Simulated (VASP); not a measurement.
# BP (F-43m) in VASP: settings compared

The runs below take BP through single point, with PBEsol, r2SCAN, PBE.

Everything below comes from runs of VASP 6.6.1. Logs are shortened: lines on timing, memory, paths and dates and some standing lists are left out, and cuts for length are marked.

### Step 1. The cell of the first run

The structure is cubic, space group F-43m (No. 216). Conventional cell: a = 4.537 Å, b = 4.537 Å, c = 4.537 Å, α = 90.00°, β = 90.00°, γ = 90.00°. B (site symmetry -43m) has 4 P at 1.96 Å within 2.6 Å. Within 2.6 Å of P (site symmetry -43m) lie 4 B at 1.96 Å.

### Step 2. Single point, PBEsol

INCAR

```
SYSTEM = BP
PREC = Accurate ; ENCUT = 500
EDIFF = 1E-6 ; ISMEAR = 0
SIGMA = 0.01 ; LREAL = .FALSE.
LASPH = .TRUE. ; NELM = 120
ALGO = Normal ; ISIF = 2
LWAVE = .FALSE. ; LCHARG = .TRUE.
GGA = PS ; LELF = .TRUE.
LVHAR = .TRUE. ; NBANDS = 11
GGA_COMPAT = .FALSE.
```

KPOINTS

```
regular mesh
0
G
  6 6 6
  0 0 0
```

POSCAR

```
BP
1.0
    0.0000000000      2.2683156689      2.2683156689
    2.2683156689      0.0000000000      2.2683156689
    2.2683156689      2.2683156689      0.0000000000
B P
1 1
Direct
    0.0000000000      0.0000000000      0.0000000000
    0.2500000000      0.2500000000      0.2500000000
```

Potentials or basis: VASP PAW PBE potentials, release 64 (B, P).

Launch:

```sh
> cat potpaw_PBE.64/B/POTCAR potpaw_PBE.64/P/POTCAR > POTCAR
> mpirun -np 1 vasp_std > vasp.out
```

OUTCAR:

```text
SYSTEM = BP
   PREC = Accurate
   ENCUT = 500
   EDIFF = 1E-6
   ISMEAR = 0
   LREAL = .FALSE.
   LASPH = .TRUE.
   NELM = 120
   ISIF = 2
   GGA = PS

 ion  position               nearest neighbor table
   1  0.000  0.000  0.000-   2 1.96   2 1.96   2 1.96   2 1.96
   2  0.250  0.250  0.250-   1 1.96   1 1.96   1 1.96   1 1.96

  LATTYP: Found a face centered cubic cell.
 ALAT       =     4.5366313378

  Lattice vectors:

 A1 = (   0.0000000000,   2.2683156689,   2.2683156689)
 A2 = (   2.2683156689,   0.0000000000,   2.2683156689)
 A3 = (   2.2683156689,   2.2683156689,   0.0000000000)

Analysis of symmetry for initial positions (statically):
=====================================================================
 Subroutine PRICEL returns:
 Original cell was already a primitive cell.

 Routine SETGRP: Setting up the symmetry group for a
 face centered cubic supercell.

 Subroutine GETGRP returns: Found 24 space group operations
 (whereof 24 operations were pure point group operations)
 out of a pool of 48 trial point group operations.

The static configuration has the point symmetry T_d .

Analysis of symmetry for dynamics (positions and initial velocities):
=====================================================================
 Subroutine PRICEL returns:
 Original cell was already a primitive cell.

 Routine SETGRP: Setting up the symmetry group for a
 face centered cubic supercell.

 Subroutine GETGRP returns: Found 24 space group operations
 (whereof 24 operations were pure point group operations)
 out of a pool of 48 trial point group operations.

The dynamic configuration has the point symmetry T_d .

 Subroutine INISYM returns: Found 24 space group operations
 (whereof 24 operations are pure point group operations),
 and found     1 'primitive' translations

----------------------------------------------------------------------------------------

                                     Primitive cell

  volume of cell :      23.3421

  direct lattice vectors                    reciprocal lattice vectors
     0.000000000  2.268315669  2.268315669    -0.220427874  0.220427874  0.220427874
     2.268315669  0.000000000  2.268315669     0.220427874 -0.220427874  0.220427874
     2.268315669  2.268315669  0.000000000     0.220427874  0.220427874 -0.220427874

  length of vectors
     3.207882783  3.207882783  3.207882783     0.381792277  0.381792277  0.381792277

  position of ions in fractional coordinates (direct lattice)
     0.000000000  0.000000000  0.000000000
[... 76 lines left out ...]
   ISYM   =      2    0-nonsym 1-usesym 2-fastsym
   POTIM  = 0.5000    time-step for ionic-motion
   TEBEG  =    0.0;   TEEND  =   0.0 temperature during run
   PSTRESS=    0.0 pullay stress
   NELECT =       8.0000    total number of electrons
   NUPDOWN=      -1.0000    fix difference up-down
   EMIN   =  10.00;   EMAX   =-10.00  energy-range for DOS
   EFERMI =   0.00;   METHOD = LEGACY
   ISMEAR =     0;   SIGMA  =   0.01  broadening in eV -4-tet -1-fermi 0-gaus
   EFERMI_NEDOS =   21; number of points for ismear=-14 and -15
   IALGO  =     38    algorithm
   IMIX   =      4    mixing-type and parameters
     AMIX     =   0.40;   BMIX     =  1.00
     AMIX_MAG =   1.60;   BMIX_MAG =  1.00
  volume/ion in A,a.u.               =      11.67        78.76
  Fermi-wavevector in a.u.,A,eV,Ry     =   1.145666  2.164995 17.858333  1.312550
  Thomas-Fermi vector in A             =   2.282353
   LORBIT       =      0    0 simple, 1 ext, 2 COOP (PROOUT), +10 PAW based schemes
   GGA     = PS    functional components
   LHFCALC =     F    Hartree Fock is set to
   AEXX    =    0.0000 exact exchange contribution
   IVDW    =     0    specifies the selected vdW correction
   LEPSILON=     F    determine dielectric tensor
   LRPA    =     F    only Hartree local field effects (RPA)
 non-spin polarized calculation
 Gauss-broadening in eV      SIGMA  =   0.01
  energy-cutoff  :      500.00
  volume of cell :       23.34
 maximum number of plane-waves:       609
   NGX = 11   NGY = 11   NGZ = 11

 number of electron       8.0000000 magnetization

 Free energy of the ion-electron system (eV)
  ---------------------------------------------------
  ext. energy  EPLUGINS =         0.00000000
  ---------------------------------------------------
  free energy    TOTEN  =       -13.65399390 eV

  energy without entropy =      -13.65399390  energy(sigma->0) =      -13.65399390

 E-fermi :   7.4683     XC(G=0): -11.0472

 val. band max:        7.4227058365   @ k =   0.0000   0.0000   0.0000
 cond. band min:       8.6427278827   @ k =   0.5000   0.5000   0.0000
 fundamental gap:      1.2200220462
 Fermi energy:         7.4682646988

 k-point     1 :       0.0000    0.0000    0.0000
  band No.  band energies     occupation
      1      -8.0860      2.00000
      2       7.4227      2.00000
      3       7.4227      2.00000
      4       7.4227      2.00000
      5      10.7778      0.00000
      6      10.7778      0.00000
      7      10.7778      0.00000
      8      14.7790      0.00000
      9      18.6678      0.00000
     10      19.5428      0.00000
     11      19.5428      0.00000
[... 197 lines left out ...]
 k-point    16 :      -0.3333    0.5000    0.1667
  band No.  band energies     occupation
      1      -2.9976      2.00000
      2      -0.8116      2.00000
      3       2.0544      2.00000
      4       2.1751      2.00000
      5      11.1653      0.00000
      6      11.7624      0.00000
      7      16.5143      0.00000
      8      17.1435      0.00000
      9      20.3289      0.00000
     10      23.5868      0.00000
     11      23.8422      0.00000

------------------------ aborting loop because EDIFF is reached ----------------------------------------

  FORCE on cell =-STRESS in cart. coord.  units (eV):
  Direction    XX          YY          ZZ          XY          YZ          ZX
  --------------------------------------------------------------------------------------
  -------------------------------------------------------------------------------------
  Total       -0.2287037     -0.2287037     -0.2287037      0.0000000     -0.0000000     -0.0000000
  in kB      -15.6979618    -15.6979618    -15.6979618      0.0000000     -0.0000000     -0.0000000
  external PRESSURE =     -15.6979618 kB  Pullay stress =       0.0000000 kB

 VOLUME and BASIS-vectors are now :
 -----------------------------------------------------------------------------
  energy-cutoff  :      500.00
  volume of cell :       23.34
      direct lattice vectors                 reciprocal lattice vectors
     0.000000000  2.268315669  2.268315669    -0.220427874  0.220427874  0.220427874
     2.268315669  0.000000000  2.268315669     0.220427874 -0.220427874  0.220427874
     2.268315669  2.268315669  0.000000000     0.220427874  0.220427874 -0.220427874

 POSITION                                       TOTAL-FORCE (eV/Angst)
 -----------------------------------------------------------------------------------
      0.00000      0.00000      0.00000         0.000000      0.000000      0.000000
      1.13416      1.13416      1.13416        -0.000000     -0.000000     -0.000000
 -----------------------------------------------------------------------------------
    total drift:                                0.000000      0.000000      0.000000

  FREE ENERGIE OF THE ION-ELECTRON SYSTEM (eV)
  ---------------------------------------------------
  free  energy   TOTEN  =       -13.6539939019 eV

  energy  without entropy=      -13.6539939019  energy(sigma->0) =      -13.65399390
```

Run time: 4.5 s. Hardware: 1 thread of Intel Xeon Platinum 8259CL at 2.50GHz (Skylake/Cascade Lake), shared host; peak memory 0.13 GiB.

Results:

| Item | Value |
| --- | --- |
| Free energy | -13.6540 eV |
| Pressure | -1.6 GPa |
| Band gap on the k mesh | 1.22 eV, indirect (least direct gap 3.36 eV) |

Caveat: the PAW data sets were made with another functional, which shifts forces and pressure a little. Expect the measured gap to be larger: semilocal functionals such as PBEsol lack the derivative discontinuity.

### Step 3. Single point, PBEsol

INCAR

```
PREC = Accurate
ENCUT = 500
EDIFF = 1E-6
ISMEAR = 0
SIGMA = 0.01
LREAL = F
LASPH = T
NELM = 120
ALGO = Normal
ISIF = 2
LWAVE = F
LCHARG = F
GGA = PS
NBANDS = 11
GGA_COMPAT = F
```

KPOINTS

```
Automatic mesh
0
Gamma
  6 6 6
```

POSCAR is that of step 2.

Potentials or basis: VASP PAW PBE potentials, release 64 (B, P).

Launch:

```sh
> cat potpaw_PBE.64/B/POTCAR potpaw_PBE.64/P/POTCAR > POTCAR
> mpirun -np 1 vasp_std > vasp.out
```

Run time: 3.9 s. Hardware: 1 thread of Intel Xeon Platinum 8259CL at 2.50GHz (Skylake/Cascade Lake), shared host; peak memory 0.13 GiB.

The run converged. Its results:

| Item | Value |
| --- | --- |
| Free energy | -13.6540 eV |
| Pressure | -1.6 GPa |
| Band gap on the k mesh | 1.22 eV, indirect (least direct gap 3.36 eV) |

Levels at points of the mesh, in eV from the valence-band top:
```
           k point  band 2  band 3  band 4  band 5  band 6  band 7
(0.00, 0.00, 0.00)    0.00    0.00    0.00    3.36    3.36    3.36
(0.50, 0.00, 0.00)   -9.11   -1.77   -1.77    3.74    4.65    4.65
(0.50, 0.50, 0.00)   -8.61   -4.15   -4.15    1.22    1.51   12.10
```

Caveat: the PAW data sets were made with another functional, which shifts forces and pressure a little. A hybrid or GW would open this gap; PBEsol tends to underestimate it.

### Step 4. Single point, r2SCAN

POSCAR is that of step 3.

INCAR.step1

```
SYSTEM = BP
PREC = Accurate
ENCUT = 550
ISMEAR = 0
SIGMA = 0.01
LREAL = .FALSE.
LASPH = .TRUE.
NELM = 120
NBANDS = 11
GGA = PE
ALGO = Normal
EDIFF = 1E-5
LWAVE = .TRUE.
LCHARG = .FALSE.
GGA_COMPAT = .FALSE.
```

INCAR.step2

```
SYSTEM = BP
PREC = Accurate
ENCUT = 550
EDIFF = 1E-6
ISMEAR = 0
SIGMA = 0.01
LREAL = .FALSE.
LASPH = .TRUE.
NELM = 120
ALGO = Normal
ISIF = 2
LWAVE = .FALSE.
LCHARG = .TRUE.
METAGGA = R2SCAN
LMIXTAU = .TRUE.
LELF = .TRUE.
LVHAR = .TRUE.
NBANDS = 11
ISTART = 1
GGA_COMPAT = .FALSE.
```

KPOINTS

```
regular mesh
0
G
  4 4 4
  0 0 0
```

Launch:

```sh
> cat potpaw_PBE.64/B/POTCAR potpaw_PBE.64/P/POTCAR > POTCAR
> cp INCAR.step1 INCAR
> mpirun -np 1 vasp_std > vasp.out
> cp INCAR.step2 INCAR
> mpirun -np 1 vasp_std > vasp.out
```

It took 25 s on 1 thread of Intel Xeon Platinum 8259CL at 2.50GHz (Skylake/Cascade Lake), shared host; peak memory 0.15 GiB.

Results (log left out):

| Item | Value |
| --- | --- |
| Free energy | -17.1393 eV |
| Pressure | 0.6 GPa |
| Band gap on the k mesh | 1.52 eV, indirect (least direct gap 3.63 eV) |

Levels at points of the mesh, in eV from the valence-band top:
```csv
k point,band 1,band 2,band 3,band 4,band 5,band 6,band 7,band 8,band 9
"(0.00, 0.00, 0.00)",-16.27,0.00,0.00,0.00,3.63,3.63,3.63,8.03,12.38
"(0.50, 0.00, 0.00)",-12.78,-9.52,-1.87,-1.87,4.14,5.02,5.02,10.90,15.47
"(0.50, 0.50, 0.00)",-11.11,-9.13,-4.35,-4.35,1.52,1.89,13.07,13.07,16.41
```

Caveat: the k points lie up to 0.60 Å⁻¹ apart; the PAW data sets were made with another functional, which shifts forces and pressure a little.

### Step 5. Single point, PBE

Edit INCAR of step 3 so:

```diff
@@ -12,3 +12,3 @@
 LCHARG = F
-GGA = PS
+GGA = PE
 NBANDS = 11
```

KPOINTS

```
Automatic mesh
0
Gamma
  8 8 8
```

POSCAR is that of step 4.

Potentials or basis: VASP PAW PBE potentials, release 64 (B, P).

Launch:

```sh
> cat potpaw_PBE.64/B/POTCAR potpaw_PBE.64/P/POTCAR > POTCAR
> mpirun -np 1 vasp_std > vasp.out
```

OUTCAR:

```text
PREC = Accurate
   ENCUT = 500
   EDIFF = 1E-6
   ISMEAR = 0
   LREAL = F
   LASPH = T
   NELM = 120
   ISIF = 2
   GGA = PE

 ion  position               nearest neighbor table
   1  0.000  0.000  0.000-   2 1.96   2 1.96   2 1.96   2 1.96
   2  0.250  0.250  0.250-   1 1.96   1 1.96   1 1.96   1 1.96

  LATTYP: Found a face centered cubic cell.
 ALAT       =     4.5366313378

  Lattice vectors:

 A1 = (   0.0000000000,   2.2683156689,   2.2683156689)
 A2 = (   2.2683156689,   0.0000000000,   2.2683156689)
 A3 = (   2.2683156689,   2.2683156689,   0.0000000000)

Analysis of symmetry for initial positions (statically):
=====================================================================
 Subroutine PRICEL returns:
 Original cell was already a primitive cell.

 Routine SETGRP: Setting up the symmetry group for a
 face centered cubic supercell.

 Subroutine GETGRP returns: Found 24 space group operations
 (whereof 24 operations were pure point group operations)
 out of a pool of 48 trial point group operations.

The static configuration has the point symmetry T_d .

Analysis of symmetry for dynamics (positions and initial velocities):
[... 165 lines left out ...]

 k-point     1 :       0.0000    0.0000    0.0000
  band No.  band energies     occupation
      1      -8.0243      2.00000
      2       7.4445      2.00000
      3       7.4445      2.00000
      4       7.4445      2.00000
      5      10.8462      0.00000
      6      10.8462      0.00000
      7      10.8462      0.00000
      8      14.8327      0.00000
      9      18.9631      0.00000
     10      19.5752      0.00000
     11      19.5752      0.00000
[... 309 lines left out ...]
 k-point    24 :      -0.3750    0.2500    0.1250
  band No.  band energies     occupation
      1      -4.0379      2.00000
      2      -1.0095      2.00000
      3       2.9148      2.00000
      4       4.3260      2.00000
      5      11.6365      0.00000
      6      12.6462      0.00000
      7      15.7595      0.00000
      8      17.2399      0.00000
      9      17.9030      0.00000
     10      21.8706      0.00000
     11      24.3034      0.00000

 [... further k-points ...]
[... 5 lines left out ...]
  --------------------------------------------------------------------------------------
  -------------------------------------------------------------------------------------
  Total        0.1550262      0.1550262      0.1550262      0.0000000      0.0000000      0.0000000
  in kB       10.6408243     10.6408243     10.6408243      0.0000000      0.0000000      0.0000000
  external PRESSURE =      10.6408243 kB  Pullay stress =       0.0000000 kB

 VOLUME and BASIS-vectors are now :
 -----------------------------------------------------------------------------
  energy-cutoff  :      500.00
  volume of cell :       23.34
      direct lattice vectors                 reciprocal lattice vectors
     0.000000000  2.268315669  2.268315669    -0.220427874  0.220427874  0.220427874
     2.268315669  0.000000000  2.268315669     0.220427874 -0.220427874  0.220427874
     2.268315669  2.268315669  0.000000000     0.220427874  0.220427874 -0.220427874

 POSITION                                       TOTAL-FORCE (eV/Angst)
 -----------------------------------------------------------------------------------
      0.00000      0.00000      0.00000        -0.000000     -0.000000     -0.000000
      1.13416      1.13416      1.13416         0.000000      0.000000      0.000000
 -----------------------------------------------------------------------------------
    total drift:                                0.000000      0.000000      0.000000

  FREE ENERGIE OF THE ION-ELECTRON SYSTEM (eV)
  ---------------------------------------------------
  free  energy   TOTEN  =       -12.9281391036 eV

  energy  without entropy=      -12.9281391036  energy(sigma->0) =      -12.92813910
```

stdout:

```text
POSCAR found type information on POSCAR B P
 POSCAR found :  2 types and       2 ions
 scaLAPACK will be used
 LDA part: xc-table for (Slater+PW92), standard interpolation
 POSCAR, INCAR and KPOINTS ok, starting setup
 FFT: planning ... GRIDC
 FFT: planning ... GRID_SOFT
 FFT: planning ... GRID
 WAVECAR not read
 entering main loop
```

It took 6.3 s on 1 thread of Intel Xeon Platinum 8259CL at 2.50GHz (Skylake/Cascade Lake), shared host; peak memory 0.13 GiB.

What came out:

```yaml
Free_energy: -12.9281 eV
Pressure: 1.1 GPa
Band_gap_on_the_k_mesh: 1.27 eV, indirect (least direct gap 3.40 eV)
```

Levels at points of the mesh, in eV from the valence-band top:
```csv
k point,band 1,band 2,band 3,band 4,band 5,band 6,band 7,band 8,band 9
"(0.00, 0.00, 0.00)",-15.47,0.00,0.00,0.00,3.40,3.40,3.40,7.39,11.52
"(0.50, 0.00, 0.00)",-12.14,-9.04,-1.76,-1.76,3.79,4.71,4.71,10.13,14.63
"(0.50, 0.50, 0.00)",-10.61,-8.59,-4.12,-4.12,1.33,1.66,12.13,12.13,15.24
```

A k mesh can miss the band edges. As with any semilocal functional, this PBE gap is likely too small.

### Step 6. Overview

| level | k mesh | cutoff (eV) | gap on the mesh (eV) | pressure (GPa) |
| --- | --- | --- | --- | --- |
| PBEsol | 6 × 6 × 6 | 500 | 1.22 | -1.6 |
| r2SCAN | 4 × 4 × 4 | 550 | 1.52 | 0.6 |
| PBE | 8 × 8 × 8 | 500 | 1.27 | 1.1 |

Alike in all rows: task single point; potentials or basis VASP PAW PBE potentials, release 64 (B, P); no spin polarisation; cell as given; smearing gaussian 0.01 eV.

Caveats: some runs use coarse meshes; the PAW data sets were made with another functional, which shifts forces and pressure a little (some runs).

Absolute energies hang on the potentials; compare differences alone.
